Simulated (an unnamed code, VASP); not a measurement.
**One calculation of Mo, two programs**

```xyz
3
Lattice="4.4701 0.0000 0.0000 -2.2351 3.8712 0.0000 0.0000 0.0000 9.8680" Properties=species:S:1:pos:R:3 pbc="T T T"
Mo    0.0000    1.2904    4.5000
Mo    0.0000    3.8712    4.9340
Mo    2.2351    2.5808    5.3680
```

Alike in both runs: task single point; functional PBE; k mesh 10 × 10 × 1; occupations fermi-dirac, width 0.1 eV; no spin polarisation.

|  | VASP | unnamed code |
| --- | --- | --- |
| version | VASP 6.6.1 | unnamed code |
| potentials or method | VASP PAW PBE potentials, release 64 (Mo_sv), cutoff 520 eV | all-electron LAPW, scalar-relativistic |

The unnamed code gave:

* rms of the force components (eV/Å): 0.001

Q: What did VASP give for the same quantities?

A: rms of the force components (eV/Å): 0.009.

Atom by atom the forces differ by 0.007 eV/Å (rms over components). The unnamed code ran all-electron here, and VASP with PAW potentials. The unnamed code's warnings: vacuum density over bound.

Cost of the runs:

- unnamed code: 27 s of wall time on 1 thread of an Intel Xeon 6975P-C (Granite Rapids), started by `dft run input.yaml --threads 1 --pin off --max-ram 3584MiB --backend cpu --events-out ev --progress --plain --runs-dir out`.

Each run was timed once on a host shared with other jobs, which can slow it. A time includes anything else that the run computed. The unnamed code was a development build. These times show the scale of the cost.
